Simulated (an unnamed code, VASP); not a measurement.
## Two plane-wave programs on Y

File INCAR:

```
  ALGO = Normal
  EDIFF = 1E-6
  ENCUT = 400
  GGA = PE
  GGA_COMPAT = False
  ISIF = 2
  ISMEAR = 0
  LASPH = True
  LCHARG = False
  LREAL = False
  LWAVE = False
  NBANDS = 42
  NELM = 120
  PREC = Accurate
  SIGMA = 0.1
```

File KPOINTS:

```
k-points
0
Gamma
  4 4 4
```

File POSCAR:

```
Y
1.0
    7.2909584876      0.0000000000      0.0000000000
   -2.4378223308      8.8029465998      0.0000000000
   -1.1083727964     -3.2669929282      8.4868991662
Y
6
Direct
    0.3666137500      0.1389575700      0.1819559100
    0.6333862500      0.8610424300      0.8180440900
    0.8731521900      0.9542305300      0.2511963800
    0.1268478100      0.0457694700      0.7488036200
    0.0288447200      0.6960200200      0.9038716200
    0.9711552800      0.3039799800      0.0961283800
```

Input for the unnamed code:

```yaml
crystal:
  lattice:
    - [7.2909584876, 0.0, 0.0]
    - [-2.4378223308, 8.8029465998, 0.0]
    - [-1.1083727964, -3.2669929282, 8.4868991662]
  atoms:
    - { symbol: "Y", position: [0.36661375, 0.13895757, 0.18195591] }
    - { symbol: "Y", position: [0.63338625, 0.86104243, 0.81804409] }
    - { symbol: "Y", position: [0.87315219, 0.95423053, 0.25119638] }
    - { symbol: "Y", position: [0.12684781, 0.04576947, 0.74880362] }
    - { symbol: "Y", position: [0.02884472, 0.69602002, 0.90387162] }
    - { symbol: "Y", position: [0.97115528, 0.30397998, 0.09612838] }
basis:
  ecutwfc: 420
  fft_grid_basis: typed
kpoints:
  mp_grid: { grid: [4, 4, 4] }
hamiltonian:
  xc: pbe
  pseudopotentials: { kind: paw }
scf:
  occupations: { method: gaussian, width: 0.1 }
output:
  forces: true
  stress: true
  eigenvalues: true
  bader: true
  write_density: true
  volumetric_format: npy
```

Alike in both runs: task single point; functional PBE; k mesh 4 × 4 × 4; occupations gaussian, width 0.1 eV; no spin polarisation.

|  | VASP | unnamed code |
| --- | --- | --- |
| version | VASP 6.6.1 | unnamed code |
| potentials or method | VASP PAW PBE potentials, release 64 (Y_sv) | scalar-relativistic, plane waves, PAW |
| plane-wave cutoff (eV) | 400 | 420 |
| valence electrons in the cell | 66 | 66 |

|  | VASP | unnamed code | unnamed code less VASP |
| --- | --- | --- | --- |
| gap on the k mesh at the Fermi level (eV) | none | none | - |
| rms of the force components (eV/Å) | 0.574 | 0.573 | -0.0012 |

Atom by atom the forces differ by 0.002 eV/Å (rms over components). A gap of «none» marks a metal or a gap that the smearing closes. The functional is the same, so the differences come from potentials, cutoffs and numerics.

How long it took:

- unnamed code: 46 s of wall time on 4 threads of an Arm Neoverse N1, started by `dft run input.yaml --threads 4 --pin off --max-ram 8192MiB --backend cpu --events-out ev --progress --plain --runs-dir out`.

Each run was timed once on a host shared with other jobs, which can slow it. A time includes anything else that the run computed. The unnamed code was a development build.
